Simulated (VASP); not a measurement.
# MoS2 in VASP: single point with PBEsol+D4

Aim: the single point of MoS2 with PBEsol+D4.

Program: VASP 6.6.1. These are calculated values, not measurements. Logs are shortened: lines on timing, memory, paths and dates and some standing lists are left out, and cuts for length are marked.

**1. The cell of the first run**

The cell holds a sheet with vacuum, 3 atoms: a = 3.125 Å, b = 3.125 Å, c = 30.040 Å, α = 90.00°, β = 90.00°, γ = 120.00°.

**2. Single point, PBEsol+D4**

INCAR

```
SYSTEM = MoS2
PREC     = Accurate       ! precision mode
ENCUT    = 400            ! plane-wave cutoff, eV
EDIFF    = 1E-6           ! SCF threshold, eV
ISMEAR   = 0              ! smearing method
SIGMA    = 0.03           ! smearing width, eV
LREAL    = .False.        ! projectors in reciprocal space
LASPH    = .True.         ! aspherical terms in the spheres
NELM     = 120            ! most SCF steps
ALGO     = Normal         ! electronic algorithm
ISIF     = 2              ! what is computed and relaxed
LWAVE    = .False.        ! write WAVECAR
LCHARG   = .False.        ! write CHGCAR
LDIPOL   = .True.       
IDIPOL   = 3            
DIPOL    = 0.5 0.5 0.285
GGA      = PS             ! functional
IVDW     = 13             ! dispersion correction
NBANDS   = 20             ! bands
GGA_COMPAT= .False.      
NELMDL   = -8
```

KPOINTS

```
regular mesh
0
Gamma
  12 12 1
  0 0 0
```

POSCAR

```
MoS2
1.0
    3.1251699975      0.0000000000      0.0000000000
   -1.5625849988      2.7064766090      0.0000000000
    0.0000000000      0.0000000000     30.0399999981
S Mo
2 1
Direct
    0.6666666667      0.3333333333      0.2329752634
    0.6666666667      0.3333333333      0.3369315276
    0.3333333333      0.6666666667      0.2849533955
```

Potentials or basis: VASP PAW PBE potentials, release 64 (S, Mo_sv).

Run with:

```sh
cat potpaw_PBE.64/S/POTCAR potpaw_PBE.64/Mo_sv/POTCAR > POTCAR
mpirun -np 1 vasp_std > vasp.out
```

OUTCAR:

```text
SYSTEM = MoS2
   PREC = Accurate
   ENCUT = 400
   EDIFF = 1E-6
   ISMEAR = 0
   LREAL = .False.
   LASPH = .True.
   NELM = 120
   ISIF = 2
   GGA = PS
   IVDW = 13
   NELMDL = -8

 ion  position               nearest neighbor table
   1  0.667  0.333  0.233-   3 2.39   3 2.39   3 2.39
   2  0.667  0.333  0.337-   3 2.39   3 2.39   3 2.39
   3  0.333  0.667  0.285-   1 2.39   2 2.39   1 2.39   2 2.39   1 2.39   2 2.39

  LATTYP: Found a hexagonal cell.
 ALAT       =     3.1251699975
 C/A-ratio  =     9.6122770992

  Lattice vectors:

 A1 = (   3.1251699975,   0.0000000000,   0.0000000000)
 A2 = (  -1.5625849988,   2.7064766090,   0.0000000000)
 A3 = (   0.0000000000,   0.0000000000,  30.0399999981)

Analysis of symmetry for initial positions (statically):
=====================================================================
 Subroutine PRICEL returns:
 Original cell was already a primitive cell.

 Routine SETGRP: Setting up the symmetry group for a
 hexagonal supercell.

 Subroutine GETGRP returns: Found 12 space group operations
 (whereof  6 operations were pure point group operations)
 out of a pool of 24 trial point group operations.

The static configuration has the point symmetry C_3v.
 The point group associated with its full space group is D_3h.

Analysis of symmetry for dynamics (positions and initial velocities):
=====================================================================
 Subroutine PRICEL returns:
 Original cell was already a primitive cell.

 Routine SETGRP: Setting up the symmetry group for a
 hexagonal supercell.

 Subroutine GETGRP returns: Found 12 space group operations
 (whereof  6 operations were pure point group operations)
 out of a pool of 24 trial point group operations.

The dynamic configuration has the point symmetry C_3v.
 The point group associated with its full space group is D_3h.

 Subroutine INISYM returns: Found 12 space group operations
 (whereof  6 operations are pure point group operations),
 and found     1 'primitive' translations

----------------------------------------------------------------------------------------

                                     Primitive cell

  volume of cell :     254.0843

[... 85 lines left out ...]
   LREAL  =      F    real-space projection
   EDIFFG = 0.1E-04   stopping-criterion for IOM
   NSW    =      0    number of steps for IOM
   IBRION =     -1    ionic relax: 0-MD 1-quasi-New 2-CG
   NFREE  =      0    steps in history (QN), initial steepest desc. (CG)
   ISIF   =      2    stress and relaxation
   ISYM   =      2    0-nonsym 1-usesym 2-fastsym
   POTIM  = 0.5000    time-step for ionic-motion
   TEBEG  =    0.0;   TEEND  =   0.0 temperature during run
   PSTRESS=    0.0 pullay stress
   NELECT =      26.0000    total number of electrons
   NUPDOWN=      -1.0000    fix difference up-down
   EMIN   =  10.00;   EMAX   =-10.00  energy-range for DOS
   EFERMI =   0.00;   METHOD = LEGACY
   ISMEAR =     0;   SIGMA  =   0.03  broadening in eV -4-tet -1-fermi 0-gaus
   EFERMI_NEDOS =   21; number of points for ismear=-14 and -15
   IALGO  =     38    algorithm
   IMIX   =      4    mixing-type and parameters
     AMIX     =   0.40;   BMIX     =  1.00
     AMIX_MAG =   1.60;   BMIX_MAG =  1.00
  volume/ion in A,a.u.               =      84.69       571.55
  Fermi-wavevector in a.u.,A,eV,Ry     =   0.765726  1.447012  7.977587  0.586336
  Thomas-Fermi vector in A             =   1.865909
   LORBIT       =      0    0 simple, 1 ext, 2 COOP (PROOUT), +10 PAW based schemes
   GGA     = PS    functional components
   LHFCALC =     F    Hartree Fock is set to
   AEXX    =    0.0000 exact exchange contribution
   IVDW    =    13    specifies the selected vdW correction
   LEPSILON=     F    determine dielectric tensor
   LRPA    =     F    only Hartree local field effects (RPA)
 non-spin polarized calculation
 Gauss-broadening in eV      SIGMA  =   0.03
  energy-cutoff  :      400.00
  volume of cell :      254.08
 maximum number of plane-waves:      4651
   NGX = 11   NGY = 11   NGZ = 97

 dipolmoment           0.000000      0.000000     -0.000006 electrons x Angstroem

 number of electron      26.0000004 magnetization

 dipolmoment           0.000000      0.000000      0.000004 electrons x Angstroem

 Free energy of the ion-electron system (eV)
  ---------------------------------------------------
  ext. energy  EPLUGINS =         0.00000000
  ---------------------------------------------------
  free energy    TOTEN  =       -23.42034816 eV

  energy without entropy =      -23.42034816  energy(sigma->0) =      -23.42034816

 E-fermi :  -2.9198     XC(G=0):  -2.6143

 val. band max:       -3.2513889595   @ k =   0.3333   0.3333   0.0000
 cond. band min:      -1.3835460641   @ k =   0.3333   0.3333   0.0000
 fundamental gap:      1.8678428954
 Fermi energy:        -2.9198049705

 k-point     1 :       0.0000    0.0000    0.0000
  band No.  band energies     occupation
      1     -63.9343      2.00000
      2     -38.1618      2.00000
      3     -37.8768      2.00000
      4     -37.8768      2.00000
      5     -17.5289      2.00000
      6     -16.1675      2.00000
[... 426 lines left out ...]
     19       4.3748      0.00000
     20       6.4298      0.00000

------------------------ aborting loop because EDIFF is reached ----------------------------------------

 vacuum level on the upper side and lower side of the slab       (xc-potential included)        -0.007        -0.008

  DFT-D4 for vdW energy calculation

  Edisp (eV):   -0.51427

  FORCE on cell =-STRESS in cart. coord.  units (eV):
  Direction    XX          YY          ZZ          XY          YZ          ZX
  --------------------------------------------------------------------------------------
  -------------------------------------------------------------------------------------
  Total      -0.09169    -0.09169    -0.11121     0.00000     0.00000     0.00000
  in kB      -0.57816    -0.57816    -0.70123     0.00000     0.00000     0.00000
  external pressure =       -0.62 kB  Pullay stress =        0.00 kB

 VOLUME and BASIS-vectors are now :
 -----------------------------------------------------------------------------
  energy-cutoff  :      400.00
  volume of cell :      254.08
      direct lattice vectors                 reciprocal lattice vectors
     3.125169998  0.000000000  0.000000000     0.319982593  0.184742036  0.000000000
    -1.562584999  2.706476609  0.000000000     0.000000000  0.369484073  0.000000000
     0.000000000  0.000000000 30.039999998     0.000000000  0.000000000  0.033288948

 POSITION                                       TOTAL-FORCE (eV/Angst)
 -----------------------------------------------------------------------------------
      1.56258      0.90216      6.99858         0.000000      0.000000      0.002058
      1.56258      0.90216     10.12142         0.000000      0.000000     -0.002058
     -0.00000      1.80432      8.56000        -0.000000     -0.000000      0.000000
 -----------------------------------------------------------------------------------
    total drift:                                0.000001     -0.000000      0.000059

  FREE ENERGIE OF THE ION-ELECTRON SYSTEM (eV)
  ---------------------------------------------------
  free  energy   TOTEN  =       -23.9346206491 eV

  energy  without entropy=      -23.9346206491  energy(sigma->0) =      -23.93462065

 vacuum level on the upper side and lower side of the slab         2.661         2.661
```

OSZICAR:

```text
N       E                     dE             d eps       ncg     rms          rms(c)
DAV:   1     0.130534570328E+03    0.13053E+03   -0.11878E+04  1064   0.799E+02
DAV:   2    -0.132522015170E+02   -0.14379E+03   -0.13939E+03  1072   0.196E+02
DAV:   3    -0.247119590604E+02   -0.11460E+02   -0.11401E+02  1020   0.501E+01
[... 18 lines left out ...]
DAV:  22    -0.234203325380E+02   -0.10716E-04   -0.21861E-07   740   0.183E-03    0.942E-04
DAV:  23    -0.234203414747E+02   -0.89368E-05   -0.28837E-07   684   0.180E-03    0.505E-04
DAV:  24    -0.234203458532E+02   -0.43784E-05   -0.12401E-07   692   0.984E-04    0.336E-04
DAV:  25    -0.234203473905E+02   -0.15374E-05   -0.20324E-08   572   0.446E-04    0.289E-04
DAV:  26    -0.234203481646E+02   -0.77402E-06   -0.78770E-09   508   0.311E-04
   1 F= -.23934621E+02 E0= -.23934621E+02  d E =-.206965E-56
```

Wall time 1.8 min (1 thread of Intel Xeon (Emerald Rapids), shared host); peak memory 0.29 GiB.

What came out:

* Free energy: -23.9346 eV
* Band gap on the k mesh: 1.87 eV
* Dispersion energy per atom: -0.171 eV

Forces in eV/Å, atoms in the order of the input:
```
S    0.000  0.000  0.002
S    0.000  0.000 -0.002
Mo   0.000  0.000  0.000
```

Levels at points of the mesh, in eV from the valence-band top:
| k point | band 10 | band 11 | band 12 | band 13 | band 14 | band 15 | band 16 | band 17 |
| --- | --- | --- | --- | --- | --- | --- | --- | --- |
| (0.00, 0.00, 0.00) | -1.91 | -1.43 | -1.43 | -0.14 | 2.94 | 2.94 | 3.20 | 3.20 |
| (0.50, 0.00, 0.00) | -3.20 | -1.98 | -0.85 | -0.67 | 2.47 | 2.96 | 3.98 | 4.52 |

Caveat: the PAW data sets were made with another functional, which shifts forces and pressure a little.
